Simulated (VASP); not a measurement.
Ta, 1 atom in the cell. Symmetry: Fm-3m, No. 225, cubic system. Conventional cell: a = 3.288 Å, b = 3.288 Å, c = 3.288 Å, α = 90.00°, β = 90.00°, γ = 90.00°. Within 3.1 Å of Ta (site symmetry m-3m) lie 12 Ta at 2.33 Å. This isn't the form of Ta at room conditions, which is bcc.

- Program: VASP 6.6.1
- Task: single point
- Functional: LDA
- Potentials or basis: VASP PAW LDA potentials, release 64 (Ta_pv)
- Cutoff: 500 eV
- k mesh: 16 × 16 × 16
- Occupations: fermi-dirac, width 0.1 eV
- Spin: no spin polarisation
- Dipole correction: no
- Further INCAR settings: ALGO = Normal; EDIFF = 1e-06; NBANDS = 12

Potentials or basis: VASP PAW LDA potentials, release 64 (Ta_pv).

The run is started by

```bash
$ cat potpaw_LDA.64/Ta_pv/POTCAR > POTCAR
$ mpirun -np 1 vasp_std > vasp.out
```

Hardware: 1 thread of Intel Xeon 8481C, with other jobs on the host.

Question: How long does it take, and how much memory?

Answer: It took 8.8 s on 1 thread of Intel Xeon 8481C, with other jobs on the host, peak memory 0.13 GiB. Counts: scf iterations 10, k points 145.
